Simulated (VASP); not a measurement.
# Fe (P6_3/mmc) in VASP: single point with PBEsol

Aim: the single point of Fe with PBEsol.

All numbers are computed with VASP 6.6.1; they aren't measurements. Logs are shortened: lines on timing, memory, paths and dates and some standing lists are left out, and cuts for length are marked.

## 1. The cell of the first run

It takes space group P6_3/mmc (No. 194, hexagonal). The conventional cell has a = 2.347 Å, b = 2.347 Å, c = 3.797 Å, α = 90.00°, β = 90.00°, γ = 120.00°. Fe (site symmetry -6m2) has 12 Fe at 2.33 to 2.35 Å within 3.1 Å.

## 2. Single point, PBEsol

INCAR reads:

```
SYSTEM = Fe
  ALGO = Normal
  EDIFF = 1E-6
  ENCUT = 520
  GGA = PS
  ISIF = 2
  ISMEAR = -1
  LASPH = .True.
  LCHARG = .True.
  LELF = .True.
  LREAL = .False.
  LVHAR = .True.
  LWAVE = .False.
  NBANDS = 24
  NELM = 80
  PREC = Accurate
  SIGMA = 0.1
```

KPOINTS reads:

```
k-points
0
Gamma
  13 13 4
  0 0 0
```

POSCAR reads:

```
Fe
1.0
    2.3470000000      0.0000000000      0.0000000000
    1.1735000000      2.0325616227      0.0000000000
    0.0000000000      0.0000000000      7.5940000000
Fe
4
Direct
    0.6666666666      0.6666666667      0.1250000000
    0.6666666666      0.6666666667      0.6250000000
    0.3333333334      0.3333333333      0.3750000000
    0.3333333334      0.3333333333      0.8750000000
```

Potentials or basis: VASP PAW PBE potentials, release 64 (Fe).

Run with:

```
> cat potpaw_PBE.64/Fe/POTCAR > POTCAR
> mpirun -np 1 vasp_std > vasp.out
```

OUTCAR:

```text
SYSTEM = Fe
   EDIFF = 1E-6
   ENCUT = 520
   GGA = PS
   ISIF = 2
   ISMEAR = -1
   LASPH = .True.
   LREAL = .False.
   NELM = 80
   PREC = Accurate

 ion  position               nearest neighbor table
   1  0.667  0.667  0.125-   3 2.33   4 2.33   3 2.33   4 2.33   3 2.33   4 2.33
   2  0.667  0.667  0.625-   3 2.33   4 2.33   3 2.33   4 2.33   3 2.33   4 2.33
   3  0.333  0.333  0.375-   1 2.33   2 2.33   1 2.33   2 2.33   1 2.33   2 2.33
   4  0.333  0.333  0.875-   1 2.33   2 2.33   1 2.33   2 2.33   1 2.33   2 2.33

  LATTYP: Found a hexagonal cell.
 ALAT       =     2.3470000000
 C/A-ratio  =     3.2356199403

  Lattice vectors:

 A1 = (  -1.1735000000,  -2.0325616227,   0.0000000000)
 A2 = (   2.3470000000,   0.0000000000,   0.0000000000)
 A3 = (   0.0000000000,   0.0000000000,   7.5940000000)

Analysis of symmetry for initial positions (statically):
=====================================================================
 Subroutine PRICEL returns following result:

  LATTYP: Found a hexagonal cell.
 ALAT       =     2.3470000000
 C/A-ratio  =     1.6178099702

  Lattice vectors:

 A1 = (  -1.1735000000,  -2.0325616227,   0.0000000000)
 A2 = (   2.3470000000,   0.0000000000,   0.0000000000)
 A3 = (   0.0000000000,   0.0000000000,   3.7970000000)

   2 primitive cells build up your supercell.

 Routine SETGRP: Setting up the symmetry group for a
 hexagonal supercell.

 Subroutine GETGRP returns: Found 24 space group operations
 (whereof 12 operations were pure point group operations)
 out of a pool of 24 trial point group operations.

The static configuration has the point symmetry D_3d.
 The point group associated with its full space group is D_6h.

Analysis of symmetry for dynamics (positions and initial velocities):
=====================================================================
 Subroutine PRICEL returns following result:

  LATTYP: Found a hexagonal cell.
 ALAT       =     2.3470000000
 C/A-ratio  =     1.6178099702

  Lattice vectors:

 A1 = (  -1.1735000000,  -2.0325616227,   0.0000000000)
 A2 = (   2.3470000000,   0.0000000000,   0.0000000000)
 A3 = (   0.0000000000,   0.0000000000,   3.7970000000)

   2 primitive cells build up your supercell.

 Routine SETGRP: Setting up the symmetry group for a
 hexagonal supercell.

 Subroutine GETGRP returns: Found 24 space group operations
 (whereof 12 operations were pure point group operations)
[... 87 lines left out ...]
   total plane-waves  NPLWV =  18144
   dimension x,y,z NGX =    18 NGY =   18 NGZ =   56
   dimension x,y,z NGXF=    36 NGYF=   36 NGZF=  112
   ions per type =               4
   NGX,Y,Z   is equivalent  to a cutoff of  12.75, 12.75, 12.26 a.u.
   NGXF,Y,Z  is equivalent  to a cutoff of  25.50, 25.50, 24.52 a.u.
 SYSTEM =  Fe
   PREC   = accura    normal or accurate (medium, high low for compatibility)
   ISTART =      0    job   : 0-new  1-cont  2-samecut
   ICHARG =      2    charge: 1-file 2-atom 10-const
   ISPIN  =      1    spin polarized calculation?
   LNONCOLLINEAR =      F non collinear calculations
   LSORBIT =      F    spin-orbit coupling
   LASPH  =      T    aspherical Exc in radial PAW
   ENCUT  =  520.0 eV  38.22 Ry    6.18 a.u.   4.36  4.36 14.12*2*pi/ulx,y,z
   NELM   =     80;   NELMIN=  2; NELMDL= -5     # of ELM steps
   EDIFF  = 0.1E-05   stopping-criterion for ELM
   LREAL  =      F    real-space projection
[... 7 lines left out ...]
   TEBEG  =    0.0;   TEEND  =   0.0 temperature during run
   PSTRESS=    0.0 pullay stress
   NELECT =      32.0000    total number of electrons
   NUPDOWN=      -1.0000    fix difference up-down
   EMIN   =  10.00;   EMAX   =-10.00  energy-range for DOS
   EFERMI =   0.00;   METHOD = LEGACY
   ISMEAR =    -1;   SIGMA  =   0.10  broadening in eV -4-tet -1-fermi 0-gaus
   EFERMI_NEDOS =   21; number of points for ismear=-14 and -15
   IALGO  =     38    algorithm
   IMIX   =      4    mixing-type and parameters
     AMIX     =   0.40;   BMIX     =  1.00
     AMIX_MAG =   1.60;   BMIX_MAG =  1.00
  volume/ion in A,a.u.               =       9.06        61.12
  Fermi-wavevector in a.u.,A,eV,Ry     =   1.570781  2.968346 33.570383  2.467354
  Thomas-Fermi vector in A             =   2.672463
   LORBIT       =      0    0 simple, 1 ext, 2 COOP (PROOUT), +10 PAW based schemes
   GGA     = PS    functional components
   LHFCALC =     F    Hartree Fock is set to
   AEXX    =    0.0000 exact exchange contribution
   IVDW    =     0    specifies the selected vdW correction
   LEPSILON=     F    determine dielectric tensor
   LRPA    =     F    only Hartree local field effects (RPA)
 non-spin polarized calculation
  energy-cutoff  :      520.00
  volume of cell :       36.23
 maximum number of plane-waves:      1012
 NGX is ok and might be reduce to    18
   NGX =  9   NGY =  9   NGZ = 29

 number of electron      31.9999987 magnetization

 Free energy of the ion-electron system (eV)
  ---------------------------------------------------
  ext. energy  EPLUGINS =         0.00000000
  ---------------------------------------------------
  free energy    TOTEN  =       -35.52559280 eV

  energy without entropy =      -35.37471686  energy(sigma->0) =      -35.45015483

 E-fermi :   8.1742     XC(G=0): -14.6573

 val. band max:        8.1734057254   @ k =   0.2308   0.0000   0.2500
 cond. band min:       8.1777186057   @ k =   0.4615   0.0769   0.2500
 fundamental gap:      0.0043128803
 Fermi energy:         8.1741541045

 k-point     1 :       0.0000    0.0000    0.0000
  band No.  band energies     occupation
      1      -1.4877      2.00000
      2       1.0545      2.00000
      3       1.0545      2.00000
      4       2.4490      2.00000
      5       5.6032      2.00000
      6       5.6032      2.00000
[... 637 lines left out ...]
     23       9.6172      0.00000
     24      11.5624      0.00000

 [... further k-points ...]
[... 5 lines left out ...]
  --------------------------------------------------------------------------------------
  -------------------------------------------------------------------------------------
  Total        8.0627188      8.0627188      4.9228110      0.0000000      0.0000000     -0.0000000
  in kB      356.5863330    356.5863330    217.7190040      0.0000000      0.0000000     -0.0000000
  external PRESSURE =     310.2972233 kB  Pullay stress =       0.0000000 kB

 VOLUME and BASIS-vectors are now :
 -----------------------------------------------------------------------------
  energy-cutoff  :      520.00
  volume of cell :       36.23
      direct lattice vectors                 reciprocal lattice vectors
     2.347000000  0.000000000  0.000000000     0.426075841 -0.245995002  0.000000000
     1.173500000  2.032561623  0.000000000     0.000000000  0.491990004  0.000000000
     0.000000000  0.000000000  7.594000000     0.000000000  0.000000000  0.131682908

 POSITION                                       TOTAL-FORCE (eV/Angst)
 -----------------------------------------------------------------------------------
      2.34700      1.35504      0.94925        -0.000000     -0.000000     -0.000000
      2.34700      1.35504      4.74625        -0.000000     -0.000000     -0.000000
      1.17350      0.67752      2.84775         0.000000      0.000000      0.000000
      1.17350      0.67752      6.64475         0.000000      0.000000      0.000000
 -----------------------------------------------------------------------------------
    total drift:                                0.000000     -0.000000     -0.000000

  FREE ENERGIE OF THE ION-ELECTRON SYSTEM (eV)
  ---------------------------------------------------
  free  energy   TOTEN  =       -35.5255927986 eV

  energy  without entropy=      -35.3747168630  energy(sigma->0) =      -35.45015483
```

OSZICAR:

```text
N       E                     dE             d eps       ncg     rms          rms(c)
DAV:   1     0.228671028060E+03    0.22867E+03   -0.13775E+04  3048   0.184E+03
DAV:   2    -0.287230339323E+02   -0.25739E+03   -0.23960E+03  3136   0.359E+02
DAV:   3    -0.418078114614E+02   -0.13085E+02   -0.11794E+02  3096   0.117E+02
DAV:   4    -0.420551579966E+02   -0.24735E+00   -0.24211E+00  3136   0.161E+01
DAV:   5    -0.420574679542E+02   -0.23100E-02   -0.23098E-02  3256   0.149E+00    0.298E+01
DAV:   6    -0.358437491582E+02    0.62137E+01   -0.35951E+01  3096   0.901E+01    0.193E+00
DAV:   7    -0.356159558584E+02    0.22779E+00   -0.14646E+00  3240   0.182E+01    0.170E+00
DAV:   8    -0.355540491022E+02    0.61907E-01   -0.10775E-02  3504   0.117E+00    0.860E-01
DAV:   9    -0.355255383386E+02    0.28511E-01   -0.80204E-03  3632   0.813E-01    0.935E-02
DAV:  10    -0.355256044022E+02   -0.66064E-04   -0.57794E-04  3048   0.311E-01    0.287E-02
DAV:  11    -0.355255901975E+02    0.14205E-04   -0.46192E-05  3256   0.102E-01    0.967E-03
DAV:  12    -0.355255922470E+02   -0.20495E-05   -0.11419E-06  1808   0.160E-02    0.362E-03
DAV:  13    -0.355255927986E+02   -0.55161E-06   -0.36441E-07  1584   0.929E-03
   1 F= -.35525593E+02 E0= -.35450155E+02  d E =-.150876E+00
```

Run time: 39 s. Hardware: 1 thread of Intel Xeon 6975P-C, shared host; peak memory 0.17 GiB.

Results:

```
Free energy            : -35.5256 eV
Pressure               : 31.0 GPa
Band gap on the k mesh : zero (band 16 reaches 9.25 eV, above the bottom of band 17 at 7.14 eV)
```

Levels at points of the mesh, in eV from the Fermi level:
```tsv
k point	band 12	band 13	band 14	band 15	band 16	band 17	band 18	band 19	band 20	band 21
(0.00, 0.00, 0.00)	-1.97	-1.97	-1.45	-1.45	-0.88	-0.88	0.24	0.37	0.37	0.37
(0.00, 0.00, 0.50)	-1.69	-1.69	-1.69	-1.40	-1.40	-0.38	-0.38	-0.38	-0.38	0.78
```

Caveat: the PAW data sets were made with another functional, which shifts forces and pressure a little; the run has no spin polarisation.
